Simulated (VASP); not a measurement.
Ge4P:

```
Ge P
1.0
     3.51197    0.00000    0.00000
     0.00000    3.51197    0.00000
     0.00000    0.00000    7.81955
Ge P
4 1
Direct
  0.50000 0.50000 0.26670
  0.50000 0.50000 0.73330
  0.00000 0.00000 0.15010
  0.00000 0.00000 0.84990
  0.00000 0.00000 0.50000
```

The cell was generated, and may not be a known phase.

| Quantity | Value |
| --- | --- |
| Program | VASP 6.6.1 |
| Task | relaxation of cell and atoms |
| Functional | PBE |
| Potentials or basis | VASP PAW PBE potentials, release 64 (Ge_d, P) |
| Cutoff | 600 eV |
| k mesh | 6 × 6 × 2 |
| Occupations | gaussian, width 0.1 eV |
| Spin | no spin polarisation |

At the start: pressure 4.0 GPa; volume 19.29 Å³/atom.

Q: How do energy, volume and symmetry change on relaxing?

A: Over 13 steps the energy falls by 125.4 meV/atom and the volume is 21.01 Å³/atom (+8.9 %); space group P4/mmm (No. 123, to 0.1 Å) before and after.

The path:
```csv
step,energy change (eV),largest force (eV/Å),pressure (GPa),volume (Å³)
1,0.0000,1.4520,3.98,96.45
2,-0.2555,0.8992,-0.85,103.22
3,-0.2560,0.9020,-0.63,102.82
4,-0.3527,0.7815,-0.84,102.90
5,-0.4961,0.4172,-0.75,103.12
6,-0.5103,0.3587,-0.54,103.17
7,-0.5197,0.3045,0.35,103.25
8,-0.6080,0.2543,-0.11,104.48
9,-0.6142,0.0685,-0.25,105.45
10,-0.6210,0.1478,-0.23,105.03
11,-0.6216,0.1958,0.31,104.59
12,-0.6257,0.0653,0.06,104.79
13,-0.6269,0.0390,-0.12,105.04
```

Final structure:
```
Ge P
1.0
     3.59352    0.00000    0.00000
     0.00000    3.59352    0.00000
     0.00000    0.00000    8.13390
Ge P
4 1
Direct
  0.50000 0.50000 0.33357
  0.50000 0.50000 0.66643
  0.00000 0.00000 0.17492
  0.00000 0.00000 0.82508
  0.00000 0.00000 0.50000
```

Caveat: the k points lie up to 0.39 Å⁻¹ apart in the final cell, too coarse for converged energies and pressures of a metal; an odd number of electrons without spin polarisation forces a metal; a magnetic or distorted state may lie lower.

Cost: the PBE cell relaxation behind this (5 atoms in its input) took 12 min of wall time on one MPI rank of Intel Xeon 8481C. Command: `mpirun -np 1 vasp_std > vasp.out`. The host was shared with other jobs, which can slow a run.
